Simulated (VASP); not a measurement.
# SiO2 in VASP: single point with LDA

Aim: the single point of SiO2 with LDA.

Program: VASP 6.6.1. These are calculated values, not measurements. Logs are shortened: lines on timing, memory, paths and dates and some standing lists are left out, and cuts for length are marked.

## (1) The cell of the first run

The cell holds a slab with vacuum, 24 atoms: a = 2.652 Å, b = 4.162 Å, c = 30.182 Å, α = 90.00°, β = 90.00°, γ = 90.00°.

## (2) Single point, LDA

File INCAR:

```
ALGO = Normal ; DIPOL = 0.5 0.5 0.500
EDIFF = 1E-6 ; ENCUT = 520
GGA_COMPAT = False ; IDIPOL = 3
ISIF = 2 ; ISMEAR = 0
LASPH = True ; LCHARG = False
LDIPOL = True ; LREAL = False
LWAVE = False ; NBANDS = 82
NELM = 120 ; NELMDL = -8
PREC = Accurate ; SIGMA = 0.03
```

File KPOINTS:

```
k-points
0
Gamma
  7 4 1
```

File POSCAR:

```
SiO2
1.0
    2.6522278420      0.0000000000      0.0000000000
    0.0000000000      4.1621103588      0.0000000000
    0.0000000000      0.0000000000     30.1823645425
O Si
16 8
Direct
    0.0000000000      0.3563044441      0.2293347505
    0.0000000000      0.7158656290      0.2838226298
    0.5000000000      0.1975672103      0.3017125937
    0.5000000000      0.7999721968      0.3543618618
    0.0000000000      0.2994130530      0.3699447400
    0.0000000000      0.6886497743      0.4233771592
    0.5000000000      0.1886144757      0.4387804295
    0.5000000000      0.7999933497      0.4923261539
    0.0000000000      0.2999933056      0.5076738275
    0.0000000000      0.6886145899      0.5612195409
    0.5000000000      0.1886499070      0.5766228133
    0.5000000000      0.7994132272      0.6300552145
    0.0000000000      0.2999722857      0.6456381042
    0.0000000000      0.6975675916      0.6982873816
    0.5000000000      0.2158659071      0.7161773184
    0.5000000000      0.8563049470      0.7706653471
    0.5000000000      0.4720383392      0.2592341407
    0.0000000000     -0.0067206199      0.3276473915
    0.5000000000      0.4939521858      0.3966807109
    0.0000000000     -0.0056512667      0.4655647319
    0.5000000000      0.4943487135      0.5344353075
    0.0000000000     -0.0060475734      0.6033193202
    0.5000000000      0.4932795714      0.6723526296
    0.0000000000     -0.0279612439      0.7407659016
```

Potentials or basis: VASP PAW LDA potentials, release 64 (O, Si).

On the command line:

```sh
$ cat potpaw_LDA.64/O/POTCAR potpaw_LDA.64/Si/POTCAR > POTCAR
$ mpirun -np 1 vasp_std > vasp.out
```

OUTCAR:

```text
EDIFF = 1E-6
   ENCUT = 520
   ISIF = 2
   ISMEAR = 0
   LASPH = True
   LREAL = False
   NELM = 120
   NELMDL = -8
   PREC = Accurate

 ion  position               nearest neighbor table
   1  0.000  0.356  0.229-  17 1.67  17 1.67
   2  0.000  0.716  0.284-  18 1.76  17 1.83  17 1.83
   3  0.500  0.198  0.302-  17 1.72  18 1.76  18 1.76
   4  0.500  0.800  0.354-  18 1.75  18 1.75  19 1.80
   5  0.000  0.299  0.370-  19 1.75  19 1.75  18 1.80
   6  0.000  0.689  0.423-  19 1.75  19 1.75  20 1.80
   7  0.500  0.189  0.439-  20 1.75  20 1.75  19 1.80
   8  0.500  0.800  0.492-  20 1.75  20 1.75  21 1.80
   9  0.000  0.300  0.508-  21 1.75  21 1.75  20 1.80
  10  0.000  0.689  0.561-  21 1.75  21 1.75  22 1.80
  11  0.500  0.189  0.577-  22 1.75  22 1.75  21 1.80
  12  0.500  0.799  0.630-  22 1.75  22 1.75  23 1.80
  13  0.000  0.300  0.646-  23 1.75  23 1.75  22 1.80
  14  0.000  0.698  0.698-  24 1.72  23 1.76  23 1.76
  15  0.500  0.216  0.716-  23 1.76  24 1.83  24 1.83
  16  0.500  0.856  0.771-  24 1.67  24 1.67
  17  0.500  0.472  0.259-   1 1.67   1 1.67   3 1.72   2 1.83   2 1.83
  18  0.000  0.993  0.328-   4 1.75   4 1.75   2 1.76   3 1.76   3 1.76   5 1.80
  19  0.500  0.494  0.397-   6 1.75   6 1.75   5 1.75   5 1.75   7 1.80   4 1.80
  20  0.000  0.994  0.466-   8 1.75   8 1.75   7 1.75   7 1.75   9 1.80   6 1.80
  21  0.500  0.494  0.534-   9 1.75   9 1.75  10 1.75  10 1.75   8 1.80  11 1.80
  22  0.000  0.994  0.603-  11 1.75  11 1.75  12 1.75  12 1.75  10 1.80  13 1.80
  23  0.500  0.493  0.672-  13 1.75  13 1.75  15 1.76  14 1.76  14 1.76  12 1.80
  24  0.000  0.972  0.741-  16 1.67  16 1.67  14 1.72  15 1.83  15 1.83

  LATTYP: Found a simple orthorhombic cell.
 ALAT       =     2.6522278420
 B/A-ratio  =     1.5692883895
 C/A-ratio  =    11.3800044116

  Lattice vectors:

 A1 = (   2.6522278420,   0.0000000000,   0.0000000000)
 A2 = (   0.0000000000,   4.1621103588,   0.0000000000)
 A3 = (   0.0000000000,   0.0000000000,  30.1823645425)

Analysis of symmetry for initial positions (statically):
=====================================================================
 Subroutine PRICEL returns:
 Original cell was already a primitive cell.

 Routine SETGRP: Setting up the symmetry group for a
 simple orthorhombic supercell.

 Subroutine GETGRP returns: Found  4 space group operations
 (whereof  2 operations were pure point group operations)
 out of a pool of  8 trial point group operations.

The static configuration has the point symmetry C_1h.
 The point group associated with its full space group is C_2v.

Analysis of symmetry for dynamics (positions and initial velocities):
=====================================================================
 Subroutine PRICEL returns:
 Original cell was already a primitive cell.

 Routine SETGRP: Setting up the symmetry group for a
 simple orthorhombic supercell.
[... 154 lines left out ...]
   IALGO  =     38    algorithm
   IMIX   =      4    mixing-type and parameters
     AMIX     =   0.40;   BMIX     =  1.00
     AMIX_MAG =   1.60;   BMIX_MAG =  1.00
  volume/ion in A,a.u.               =      13.88        93.68
  Fermi-wavevector in a.u.,A,eV,Ry     =   1.190106  2.248974 19.270638  1.416352
  Thomas-Fermi vector in A             =   2.326198
   LORBIT       =      0    0 simple, 1 ext, 2 COOP (PROOUT), +10 PAW based schemes
   GGA     = CA    functional components
   LHFCALC =     F    Hartree Fock is set to
   AEXX    =    0.0000 exact exchange contribution
   IVDW    =     0    specifies the selected vdW correction
   LEPSILON=     F    determine dielectric tensor
   LRPA    =     F    only Hartree local field effects (RPA)
 non-spin polarized calculation
 Gauss-broadening in eV      SIGMA  =   0.03
  energy-cutoff  :      520.00
  volume of cell :      333.18
 maximum number of plane-waves:      9028
 NGX is ok and might be reduce to    20
   NGX =  9   NGY = 15   NGZ =113

 number of electron     127.9999981 magnetization

 dipolmoment           0.000000      0.000000      0.000080 electrons x Angstroem

 Free energy of the ion-electron system (eV)
  ---------------------------------------------------
  ext. energy  EPLUGINS =         0.00000000
  ---------------------------------------------------
  free energy    TOTEN  =      -205.60460112 eV

  energy without entropy =     -205.60460112  energy(sigma->0) =     -205.60460112

 E-fermi :   0.7504     XC(G=0):  -7.6436

 val. band max:        0.5268108992   @ k =   0.0000   0.0000   0.0000
 cond. band min:       5.3576849959   @ k =   0.0000   0.0000   0.0000
 fundamental gap:      4.8308740968
 Fermi energy:         0.7504380764

 k-point     1 :       0.0000    0.0000    0.0000
  band No.  band energies     occupation
      1     -21.8844      2.00000
      2     -21.6090      2.00000
      3     -21.1922      2.00000
      4     -20.6323      2.00000
      5     -19.9681      2.00000
      6     -19.2680      2.00000
[... 937 lines left out ...]
     75      10.8675      0.00000
     76      10.8676      0.00000
 [bands above 76 left out]

------------------------ aborting loop because EDIFF is reached ----------------------------------------

 vacuum level on the upper side and lower side of the slab       (xc-potential included)        -0.098        -0.099

  FORCE on cell =-STRESS in cart. coord.  units (eV):
  Direction    XX          YY          ZZ          XY          YZ          ZX
  --------------------------------------------------------------------------------------
  -------------------------------------------------------------------------------------
  Total       -5.3970294      3.0205431      0.7440039      0.0000000      0.0000000      0.0000000
  in kB      -25.9530070     14.5250600      3.5777343      0.0000000      0.0000000      0.0000000
  external PRESSURE =      -2.6167376 kB  Pullay stress =       0.0000000 kB

 VOLUME and BASIS-vectors are now :
 -----------------------------------------------------------------------------
  energy-cutoff  :      520.00
  volume of cell :      333.18
      direct lattice vectors                 reciprocal lattice vectors
     2.652227842  0.000000000  0.000000000     0.377041514  0.000000000  0.000000000
     0.000000000  4.162110359  0.000000000     0.000000000  0.240262731  0.000000000
     0.000000000  0.000000000 30.182364543     0.000000000  0.000000000  0.033131930

 POSITION                                       TOTAL-FORCE (eV/Angst)
 -----------------------------------------------------------------------------------
      0.00000      1.48298      6.92187         0.000000     -0.042015     -0.092123
      0.00000      2.97951      8.56644         0.000000     -0.026234     -0.005558
      1.32611      0.82230      9.10640         0.000000      0.087302      0.020258
      1.32611      3.32957     10.69548         0.000000     -0.082073      0.034333
      0.00000      1.24619     11.16581         0.000000     -0.014312      0.006654
      0.00000      2.86624     12.77852         0.000000      0.048213      0.055777
[... 16 lines left out ...]
      1.32611      2.05308     20.29319         0.000000      0.038894      0.041250
      0.00000      4.04573     22.35807         0.000000      0.008253     -0.032219
 -----------------------------------------------------------------------------------
    total drift:                                0.000000     -0.009946      0.026525

  FREE ENERGIE OF THE ION-ELECTRON SYSTEM (eV)
  ---------------------------------------------------
  free  energy   TOTEN  =      -205.6046011229 eV

  energy  without entropy=     -205.6046011229  energy(sigma->0) =     -205.60460112

 vacuum level on the upper side and lower side of the slab         9.276         9.274
```

OSZICAR:

```text
N       E                     dE             d eps       ncg     rms          rms(c)
DAV:   1     0.955214630715E+03    0.95521E+03   -0.67292E+04  2024   0.143E+03
DAV:   2    -0.139877276710E+03   -0.10951E+04   -0.10570E+04  2532   0.350E+02
DAV:   3    -0.224683504597E+03   -0.84806E+02   -0.84248E+02  2384   0.101E+02
[... 19 lines left out ...]
DAV:  23    -0.205604593724E+03   -0.10792E-04   -0.22121E-07  1520   0.149E-03    0.302E-04
DAV:  24    -0.205604597247E+03   -0.35237E-05   -0.66234E-08  1488   0.760E-04    0.305E-04
DAV:  25    -0.205604599447E+03   -0.21998E-05   -0.42894E-08  1472   0.487E-04    0.209E-04
DAV:  26    -0.205604600714E+03   -0.12665E-05   -0.31354E-08  1456   0.411E-04    0.527E-05
DAV:  27    -0.205604601123E+03   -0.40930E-06   -0.15566E-08  1424   0.259E-04
   1 F= -.20560460E+03 E0= -.20560460E+03  d E =-.446189E-27
```

Run time: 16 min. Hardware: 1 thread of Oxide Virtual Turin-like, shared host; peak memory 0.39 GiB.

What came out:

| Property | Result |
| --- | --- |
| Free energy | -205.6046 eV |
| Largest force | 0.101 eV/Å |
| Band gap on the k mesh | 4.83 eV |

Forces on the atoms (eV/Å):
```
O    0.000 -0.042 -0.092
O    0.000 -0.026 -0.006
O    0.000  0.087  0.020
O    0.000 -0.082  0.034
O    0.000 -0.014  0.007
O    0.000  0.048  0.056
O    0.000  0.013  0.005
O    0.000 -0.029  0.025
O    0.000 -0.029 -0.025
O    0.000  0.013 -0.005
O    0.000  0.048 -0.056
O    0.000 -0.014 -0.007
O    0.000 -0.082 -0.034
O    0.000  0.087 -0.020
O    0.000 -0.026  0.006
O    0.000 -0.042  0.092
Si   0.000  0.008  0.032
Si   0.000  0.039 -0.041
Si   0.000  0.002 -0.073
Si   0.000 -0.003 -0.031
Si   0.000 -0.003  0.031
Si   0.000  0.002  0.073
Si   0.000  0.039  0.041
Si   0.000  0.008 -0.032
```
